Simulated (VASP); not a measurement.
# PbF2 (P4/mmm) in VASP: a series of runs

The runs below take PbF2 through single point, relaxation of cell and atoms, with PBE.

All numbers are computed with VASP 6.6.1; they aren't measurements. Logs are shortened: lines on timing, memory, paths and dates and some standing lists are left out, and cuts for length are marked.

### Step 1. The cell of the first run

It takes space group P4/mmm (No. 123, tetragonal). The conventional cell has a = 3.291 Å, b = 3.291 Å, c = 6.492 Å, α = 90.00°, β = 90.00°, γ = 90.00°. Within 3.5 Å of Pb (site symmetry 4/mmm) lie 8 F at 2.64 Å and 4 Pb at 3.29 Å. Within 3.3 Å of F (site symmetry 4mm) lie 5 F at 2.49 to 3.29 Å and 4 Pb at 2.64 Å.

The cell was generated, and may not be a known phase.

### Step 2. Single point, PBE

INCAR reads:

```
PREC = Accurate ; ENCUT = 520
EDIFF = 1E-6 ; ISMEAR = 0
SIGMA = 0.02 ; LREAL = F
LASPH = T ; NELM = 100
ALGO = Normal ; ISIF = 2
LWAVE = F ; LCHARG = F
GGA = PE ; NBANDS = 21
```

KPOINTS reads:

```
regular mesh
0
Gamma
  8 8 4
```

POSCAR reads:

```
PbF2
1.0
    3.2906566910      0.0000000000      0.0000000000
    0.0000000000      3.2906566910      0.0000000000
    0.0000000000      0.0000000000      6.4924931941
Pb F
1 2
Direct
    0.5000000000      0.5000000000      0.0000000000
    0.0000000000      0.0000000000      0.1920451250
    0.0000000000      0.0000000000      0.8079548750
```

Potentials or basis: VASP PAW PBE potentials, release 64 (Pb_d, F).

Started as:

```
> cat potpaw_PBE.64/Pb_d/POTCAR potpaw_PBE.64/F/POTCAR > POTCAR
> mpirun -np 1 vasp_std > vasp.out
```

OUTCAR:

```text
PREC = Accurate
   ENCUT = 520
   EDIFF = 1E-6
   ISMEAR = 0
   LREAL = F
   LASPH = T
   NELM = 100
   ISIF = 2
   GGA = PE

 ion  position               nearest neighbor table
   1  0.500  0.500  0.000-   2 2.64   3 2.64   2 2.64   3 2.64   2 2.64   3 2.64   2 2.64   3 2.64

   2  0.000  0.000  0.192-   1 2.64   1 2.64   1 2.64   1 2.64
   3  0.000  0.000  0.808-   1 2.64   1 2.64   1 2.64   1 2.64

  LATTYP: Found a simple tetragonal cell.
 ALAT       =     3.2906566910
 C/A-ratio  =     1.9730083700

  Lattice vectors:

 A1 = (   3.2906566910,   0.0000000000,   0.0000000000)
 A2 = (   0.0000000000,   3.2906566910,   0.0000000000)
 A3 = (   0.0000000000,   0.0000000000,   6.4924931941)

Analysis of symmetry for initial positions (statically):
=====================================================================
 Subroutine PRICEL returns:
 Original cell was already a primitive cell.

 Routine SETGRP: Setting up the symmetry group for a
 simple tetragonal supercell.

 Subroutine GETGRP returns: Found 16 space group operations
 (whereof 16 operations were pure point group operations)
 out of a pool of 16 trial point group operations.

The static configuration has the point symmetry D_4h.

Analysis of symmetry for dynamics (positions and initial velocities):
=====================================================================
 Subroutine PRICEL returns:
 Original cell was already a primitive cell.

 Routine SETGRP: Setting up the symmetry group for a
 simple tetragonal supercell.

 Subroutine GETGRP returns: Found 16 space group operations
 (whereof 16 operations were pure point group operations)
 out of a pool of 16 trial point group operations.

The dynamic configuration has the point symmetry D_4h.

 Subroutine INISYM returns: Found 16 space group operations
 (whereof 16 operations are pure point group operations),
 and found     1 'primitive' translations

----------------------------------------------------------------------------------------

                                     Primitive cell

  volume of cell :      70.3035

  direct lattice vectors                    reciprocal lattice vectors
     3.290656691  0.000000000  0.000000000     0.303890711  0.000000000  0.000000000
     0.000000000  3.290656691  0.000000000     0.000000000  0.303890711  0.000000000
     0.000000000  0.000000000  6.492493194     0.000000000  0.000000000  0.154024035

  length of vectors
     3.290656691  3.290656691  6.492493194     0.303890711  0.303890711  0.154024035

  position of ions in fractional coordinates (direct lattice)
     0.500000000  0.500000000  0.000000000
     0.000000000  0.000000000  0.192045125
     0.000000000  0.000000000  0.807954875

  ion indices of the primitive-cell ions
   primitive index   ion index
                 1           1
                 2           2
                 3           3

----------------------------------------------------------------------------------------

 KPOINTS: regular mesh

Automatic generation of k-mesh.
 Grid dimensions read from file:
 generate k-points for:    8    8    4

 Generating k-lattice:

  Cartesian coordinates                     Fractional coordinates (reciprocal lattice)
     0.037986339  0.000000000  0.000000000     0.125000000  0.000000000  0.000000000
     0.000000000  0.037986339  0.000000000     0.000000000  0.125000000  0.000000000
     0.000000000  0.000000000  0.038506009     0.000000000  0.000000000  0.250000000

  Length of vectors
     0.037986339  0.037986339  0.038506009

  Shift w.r.t. Gamma in fractional coordinates (k-lattice)
     0.000000000  0.000000000  0.000000000

 Subroutine IBZKPT returns following result:
 ===========================================

 Found     45 irreducible k-points:

 Following reciprocal coordinates:
            Coordinates               Weight
  0.000000  0.000000  0.000000      1.000000
  0.125000  0.000000  0.000000      4.000000
  0.250000  0.000000  0.000000      4.000000
  0.375000  0.000000  0.000000      4.000000
  0.500000  0.000000  0.000000      2.000000
  0.125000  0.125000  0.000000      4.000000
[... 16 lines left out ...]
  0.375000  0.125000  0.250000     16.000000
  0.500000  0.125000  0.250000      8.000000
 [... further k-points ...]
   k-points           NKPTS =     45   k-points in BZ     NKDIM =     45   number of bands    NBANDS=     21
   number of dos      NEDOS =    301   number of ions     NIONS =      3
   total plane-waves  NPLWV =  27648
   dimension x,y,z NGX =    24 NGY =   24 NGZ =   48
   dimension x,y,z NGXF=    48 NGYF=   48 NGZF=   96
   ions per type =               1   2
   NGX,Y,Z   is equivalent  to a cutoff of  12.12, 12.12, 12.29 a.u.
   NGXF,Y,Z  is equivalent  to a cutoff of  24.25, 24.25, 24.58 a.u.
 SYSTEM =  unknown system
   PREC   = accura    normal or accurate (medium, high low for compatibility)
   ISTART =      0    job   : 0-new  1-cont  2-samecut
   ICHARG =      2    charge: 1-file 2-atom 10-const
   ISPIN  =      1    spin polarized calculation?
   LNONCOLLINEAR =      F non collinear calculations
   LSORBIT =      F    spin-orbit coupling
   LASPH  =      T    aspherical Exc in radial PAW
   ENCUT  =  520.0 eV  38.22 Ry    6.18 a.u.   6.12  6.12 12.07*2*pi/ulx,y,z
   NELM   =    100;   NELMIN=  2; NELMDL= -5     # of ELM steps
   EDIFF  = 0.1E-05   stopping-criterion for ELM
   LREAL  =      F    real-space projection
   EDIFFG = 0.1E-04   stopping-criterion for IOM
   NSW    =      0    number of steps for IOM
   IBRION =     -1    ionic relax: 0-MD 1-quasi-New 2-CG
   NFREE  =      0    steps in history (QN), initial steepest desc. (CG)
   ISIF   =      2    stress and relaxation
   ISYM   =      2    0-nonsym 1-usesym 2-fastsym
   POTIM  = 0.5000    time-step for ionic-motion
   TEBEG  =    0.0;   TEEND  =   0.0 temperature during run
   PSTRESS=    0.0 pullay stress
   NELECT =      28.0000    total number of electrons
   NUPDOWN=      -1.0000    fix difference up-down
   EMIN   =  10.00;   EMAX   =-10.00  energy-range for DOS
   EFERMI =   0.00;   METHOD = LEGACY
   ISMEAR =     0;   SIGMA  =   0.02  broadening in eV -4-tet -1-fermi 0-gaus
   EFERMI_NEDOS =   21; number of points for ismear=-14 and -15
   IALGO  =     38    algorithm
   IMIX   =      4    mixing-type and parameters
     AMIX     =   0.40;   BMIX     =  1.00
     AMIX_MAG =   1.60;   BMIX_MAG =  1.00
  volume/ion in A,a.u.               =      23.43       158.14
  Fermi-wavevector in a.u.,A,eV,Ry     =   1.204487  2.276150 19.739167  1.450788
  Thomas-Fermi vector in A             =   2.340210
   LORBIT       =      0    0 simple, 1 ext, 2 COOP (PROOUT), +10 PAW based schemes
   GGA     = PE    functional components
   LHFCALC =     F    Hartree Fock is set to
   AEXX    =    0.0000 exact exchange contribution
   IVDW    =     0    specifies the selected vdW correction
   LEPSILON=     F    determine dielectric tensor
   LRPA    =     F    only Hartree local field effects (RPA)
 non-spin polarized calculation
 Gauss-broadening in eV      SIGMA  =   0.02
  energy-cutoff  :      520.00
  volume of cell :       70.30
 maximum number of plane-waves:      1920
   NGX = 13   NGY = 13   NGZ = 25

 number of electron      28.0000011 magnetization

 Free energy of the ion-electron system (eV)
  ---------------------------------------------------
  ext. energy  EPLUGINS =         0.00000000
  ---------------------------------------------------
  free energy    TOTEN  =       -13.22616306 eV

  energy without entropy =      -13.22616306  energy(sigma->0) =      -13.22616306

 E-fermi :  -0.6788     XC(G=0):  -7.6807

 val. band max:       -0.8129152801   @ k =   0.5000   0.0000   0.5000
 cond. band min:       2.1908931458   @ k =   0.5000   0.0000   0.0000
 fundamental gap:      3.0038084259
 Fermi energy:        -0.6787736330

 k-point     1 :       0.0000    0.0000    0.0000
  band No.  band energies     occupation
      1     -21.5171      2.00000
      2     -21.0413      2.00000
      3     -16.3583      2.00000
      4     -16.1081      2.00000
      5     -15.9057      2.00000
      6     -15.9057      2.00000
[... 13 lines left out ...]
     20      14.0074      0.00000
     21      14.3107      0.00000

 k-point     2 :       0.1250    0.0000    0.0000
  band No.  band energies     occupation
      1     -21.4915      2.00000
      2     -21.0387      2.00000
      3     -16.3207      2.00000
      4     -16.0874      2.00000
      5     -15.9074      2.00000
      6     -15.9019      2.00000
[... 13 lines left out ...]
     20      13.9450      0.00000
     21      14.3243      0.00000

 k-point     3 :       0.2500    0.0000    0.0000
  band No.  band energies     occupation
      1     -21.4293      2.00000
      2     -21.0320      2.00000
      3     -16.2580      2.00000
      4     -16.0095      2.00000
      5     -15.9105      2.00000
      6     -15.9014      2.00000
[... 13 lines left out ...]
     20      13.2660      0.00000
     21      13.6567      0.00000

 k-point     4 :       0.3750    0.0000    0.0000
  band No.  band energies     occupation
      1     -21.3661      2.00000
      2     -21.0254      2.00000
      3     -16.2279      2.00000
      4     -15.9557      2.00000
      5     -15.9126      2.00000
      6     -15.8993      2.00000
[... 13 lines left out ...]
     20      12.0633      0.00000
     21      14.5991      0.00000

 k-point     5 :       0.5000    0.0000    0.0000
  band No.  band energies     occupation
      1     -21.3394      2.00000
      2     -21.0226      2.00000
      3     -16.2209      2.00000
      4     -15.9779      2.00000
      5     -15.9132      2.00000
      6     -15.8794      2.00000
[... 13 lines left out ...]
     20      11.4543      0.00000
     21      15.4239      0.00000
[... 382 lines left out ...]
     20      13.4994      0.00000
     21      13.8411      0.00000

 k-point    22 :       0.2500    0.1250    0.2500
  band No.  band energies     occupation
      1     -21.4149      2.00000
      2     -21.0232      2.00000
      3     -16.1985      2.00000
      4     -16.0069      2.00000
      5     -15.9408      2.00000
      6     -15.9093      2.00000
[... 13 lines left out ...]
     20      13.2541      0.00000
     21      14.6236      0.00000

 k-point    23 :       0.3750    0.1250    0.2500
  band No.  band energies     occupation
      1     -21.3613      2.00000
      2     -21.0112      2.00000
      3     -16.1649      2.00000
      4     -15.9530      2.00000
      5     -15.9401      2.00000
      6     -15.8966      2.00000
[... 13 lines left out ...]
     20      13.4055      0.00000
     21      13.5441      0.00000

 k-point    24 :       0.5000    0.1250    0.2500
  band No.  band energies     occupation
      1     -21.3389      2.00000
      2     -21.0062      2.00000
      3     -16.1578      2.00000
      4     -15.9704      2.00000
      5     -15.9326      2.00000
      6     -15.9049      2.00000
[... 13 lines left out ...]
     20      12.7681      0.00000
     21      13.8923      0.00000

 [... further k-points ...]

------------------------ aborting loop because EDIFF is reached ----------------------------------------

  FORCE on cell =-STRESS in cart. coord.  units (eV):
  Direction    XX          YY          ZZ          XY          YZ          ZX
  --------------------------------------------------------------------------------------
  -------------------------------------------------------------------------------------
  Total       -0.0601246     -0.0601246     -0.0794004      0.0000000      0.0000000      0.0000000
  in kB       -1.3702076     -1.3702076     -1.8094917      0.0000000      0.0000000      0.0000000
  external PRESSURE =      -1.5166356 kB  Pullay stress =       0.0000000 kB

 VOLUME and BASIS-vectors are now :
 -----------------------------------------------------------------------------
  energy-cutoff  :      520.00
  volume of cell :       70.30
      direct lattice vectors                 reciprocal lattice vectors
     3.290656691  0.000000000  0.000000000     0.303890711  0.000000000  0.000000000
     0.000000000  3.290656691  0.000000000     0.000000000  0.303890711  0.000000000
     0.000000000  0.000000000  6.492493194     0.000000000  0.000000000  0.154024035

 POSITION                                       TOTAL-FORCE (eV/Angst)
 -----------------------------------------------------------------------------------
      1.64533      1.64533      0.00000         0.000000      0.000000     -0.000000
      0.00000      0.00000      1.24685         0.000000      0.000000      0.000152
      0.00000      0.00000      5.24564        -0.000000     -0.000000     -0.000152
 -----------------------------------------------------------------------------------
    total drift:                                0.000000     -0.000000     -0.000000

  FREE ENERGIE OF THE ION-ELECTRON SYSTEM (eV)
  ---------------------------------------------------
  free  energy   TOTEN  =       -13.2261630631 eV

  energy  without entropy=      -13.2261630631  energy(sigma->0) =      -13.22616306
```

It took 1.7 min on 1 thread of Oxide Virtual Turin-like, shared host; peak memory 0.17 GiB.

What came out:

- Free energy: -13.2262 eV
- Pressure: -0.2 GPa
- Band gap on the k mesh: 3.00 eV (least direct gap 3.02 eV)

Caveat: spin-orbit coupling is left out, which moves the levels of the heavy elements. A k mesh can miss the band edges.

### Step 3. Relaxation of cell and atoms, PBE

INCAR reads:

```
ALGO = Normal
EDIFF = 1E-6
EDIFFG = -0.01
ENCUT = 600
GGA = PE
IBRION = 2
ISIF = 3
ISMEAR = 0
LASPH = True
LCHARG = False
LREAL = False
LWAVE = False
NELM = 100
NSW = 100
PREC = Accurate
SIGMA = 0.02
```

KPOINTS reads:

```
k-points
0
Gamma
  8 8 4
```

POSCAR is that of step 2.

Potentials or basis: VASP PAW PBE potentials, release 64 (Pb_d, F).

Started as:

```
> cat potpaw_PBE.64/Pb_d/POTCAR potpaw_PBE.64/F/POTCAR > POTCAR
> mpirun -np 1 vasp_std > vasp.out
```

OUTCAR:

```text
EDIFF = 1E-6
   EDIFFG = -0.01
   ENCUT = 600
   GGA = PE
   IBRION = 2
   ISIF = 3
   ISMEAR = 0
   LASPH = True
   LREAL = False
   NELM = 100
   NSW = 100
   PREC = Accurate

 ion  position               nearest neighbor table
   1  0.500  0.500  0.000-   2 2.64   3 2.64   2 2.64   3 2.64   2 2.64   3 2.64   2 2.64   3 2.64

   2  0.000  0.000  0.192-   1 2.64   1 2.64   1 2.64   1 2.64
   3  0.000  0.000  0.808-   1 2.64   1 2.64   1 2.64   1 2.64

  LATTYP: Found a simple tetragonal cell.
 ALAT       =     3.2906566910
 C/A-ratio  =     1.9730083700

  Lattice vectors:

 A1 = (   3.2906566910,   0.0000000000,   0.0000000000)
 A2 = (   0.0000000000,   3.2906566910,   0.0000000000)
 A3 = (   0.0000000000,   0.0000000000,   6.4924931941)

Analysis of symmetry for initial positions (statically):
=====================================================================
 Subroutine PRICEL returns:
 Original cell was already a primitive cell.
[... 797 lines left out ...]

--------------------------------------- Ionic step       17  -------------------------------------------

 number of electron      28.0000019 magnetization

------------------------ aborting loop because EDIFF is reached ----------------------------------------
[... 69 lines left out ...]
--------------------------------------- Ionic step       19  -------------------------------------------

 number of electron      28.0000020 magnetization

 Free energy of the ion-electron system (eV)
  ---------------------------------------------------
  ext. energy  EPLUGINS =         0.00000000
  ---------------------------------------------------
  free energy    TOTEN  =       -13.23319515 eV

  energy without entropy =      -13.23319515  energy(sigma->0) =      -13.23319515

 E-fermi :   0.0078     XC(G=0):  -8.1542

 val. band max:       -0.1450459782   @ k =   0.5000   0.0000   0.5000
 cond. band min:       2.8148652582   @ k =   0.5000   0.0000   0.0000
 fundamental gap:      2.9599112364
 Fermi energy:         0.0078088003

 k-point     1 :       0.0000    0.0000    0.0000
  band No.  band energies     occupation
      1     -20.8891      2.00000
      2     -20.4030      2.00000
      3     -15.7085      2.00000
      4     -15.4544      2.00000
      5     -15.2476      2.00000
      6     -15.2476      2.00000
[... 525 lines left out ...]
  FREE ENERGIE OF THE ION-ELECTRON SYSTEM (eV)
  ---------------------------------------------------
  free  energy   TOTEN  =       -13.2331951452 eV

  energy  without entropy=      -13.2331951452  energy(sigma->0) =      -13.23319515

 reached required accuracy - stopping structural energy minimisation
```

OSZICAR:

```text
N       E                     dE             d eps       ncg     rms          rms(c)
DAV:   1     0.316381450665E+03    0.31638E+03   -0.16125E+04  1620   0.184E+03
DAV:   2     0.168621958654E+02   -0.29952E+03   -0.28863E+03  1866   0.447E+02
DAV:   3    -0.145690151397E+02   -0.31431E+02   -0.31167E+02  1882   0.161E+02
DAV:   4    -0.155716556075E+02   -0.10026E+01   -0.10007E+01  1852   0.311E+01
[... 159 lines left out ...]
DAV:   2    -0.132332996126E+02    0.58056E-03   -0.41129E-03  1678   0.654E-01    0.468E-02
DAV:   3    -0.132332180354E+02    0.81577E-04   -0.21683E-04  1844   0.221E-01    0.216E-02
DAV:   4    -0.132331989939E+02    0.19041E-04   -0.80006E-05  2244   0.126E-01    0.721E-03
DAV:   5    -0.132331959849E+02    0.30090E-05   -0.97179E-06  1814   0.390E-02    0.341E-03
DAV:   6    -0.132331951452E+02    0.83972E-06   -0.30803E-06   996   0.207E-02
  19 F= -.13233195E+02 E0= -.13233195E+02  d E =-.662057E-04
```

CONTCAR:

```text
PbF2
   1.00000000000000
     3.2836682575139355    0.0000000000000000    0.0000000000000000
     0.0000000000000000    3.2836682575139355    0.0000000000000000
     0.0000000000000000    0.0000000000000000    5.9874749626585677
  Pb              F
     1     2
Direct
     0.5000000000000000    0.5000000000000000    0.0000000000000000
     0.0000000000000000    0.0000000000000000    0.2084076102935895
     0.0000000000000000    0.0000000000000000    0.7915923897064104

  0.00000000E+00  0.00000000E+00  0.00000000E+00
  0.00000000E+00  0.00000000E+00  0.00000000E+00
  0.00000000E+00  0.00000000E+00  0.00000000E+00
```

Wall time 11 min (1 thread of Oxide Virtual Turin-like, shared host); peak memory 0.22 GiB.

Results:

- Free energy: -13.2332 eV
- Relaxed volume: 21.52 Å³/atom
- Relaxed cell: a = 3.284 Å, b = 3.284 Å, c = 5.987 Å, α = 90.00°, β = 90.00°, γ = 90.00°
- Space group after relaxing (to 0.1 Å): P4/mmm (No. 123)
- Energy gained by relaxing: 1.4 meV/atom
- Ionic steps: 19
- Pressure after relaxing: 0.0 GPa
- Largest force after relaxing: 0.005 eV/Å
- Band gap on the k mesh: 2.96 eV (least direct gap 2.99 eV)

Forces on the atoms (eV/Å):
```
Pb   0.000  0.000  0.000
F    0.000  0.000 -0.005
F    0.000  0.000  0.005
```

Step by step:
| step | energy change (eV) | largest force (eV/Å) | pressure (GPa) | volume (Å³) |
| --- | --- | --- | --- | --- |
| 1 | 0.0000 | 0.0015 | -0.17 | 70.30 |
| 2 | -0.0001 | 0.0207 | 0.00 | 70.06 |
| 3 | -0.0001 | 0.0212 | -0.01 | 70.05 |
| 4 | -0.0002 | 0.0207 | 0.00 | 69.99 |
| 5 | -0.0004 | 0.0194 | 0.01 | 69.82 |
| 6 | -0.0007 | 0.0173 | 0.01 | 69.48 |
| 7 | -0.0015 | 0.0125 | 0.03 | 68.79 |
| 8 | -0.0027 | 0.0088 | 0.09 | 67.42 |
| 9 | -0.0039 | 0.0141 | 0.30 | 64.68 |
| 10 | -0.0040 | 0.0118 | 0.27 | 64.65 |
| 11 | -0.0042 | 0.0002 | 0.17 | 64.55 |
| 12 | -0.0042 | 0.0219 | -0.02 | 64.34 |
| 13 | -0.0043 | 0.0138 | 0.05 | 64.42 |
| 14 | -0.0043 | 0.0139 | 0.06 | 64.43 |
| 15 | -0.0042 | 0.0068 | 0.12 | 64.49 |
| 16 | -0.0043 | 0.0107 | 0.07 | 64.44 |
| 17 | -0.0043 | 0.0124 | 0.07 | 64.43 |
| 18 | -0.0043 | 0.0104 | 0.06 | 64.46 |
| 19 | -0.0043 | 0.0048 | 0.04 | 64.56 |

Final structure:
```
CELL_PARAMETERS angstrom
3.28367 0.00000 0.00000
0.00000 3.28367 0.00000
0.00000 0.00000 5.98747
ATOMIC_POSITIONS crystal
Pb 0.50000 0.50000 0.00000
F 0.00000 0.00000 0.20841
F 0.00000 0.00000 0.79159
```

Levels at points of the mesh, in eV from the valence-band top:
```
           k point  band 12  band 13  band 14  band 15  band 16  band 17
(0.00, 0.00, 0.00)    -1.48    -1.48    -0.85     3.55     7.99     9.77
(0.50, 0.00, 0.00)    -1.52    -0.72    -0.03     2.96     6.44     9.70
(0.50, 0.50, 0.00)    -2.03    -2.03    -0.69     4.65     4.65     5.70
(0.00, 0.00, 0.50)    -1.50    -1.38    -1.13     3.08     9.77     9.77
(0.50, 0.00, 0.50)    -1.54    -0.95     0.00     3.11     6.13     9.72
(0.50, 0.50, 0.50)    -2.07    -2.07    -0.88     4.66     4.66     5.44
```

Caveat: spin-orbit coupling is left out, which moves the levels of the heavy elements.
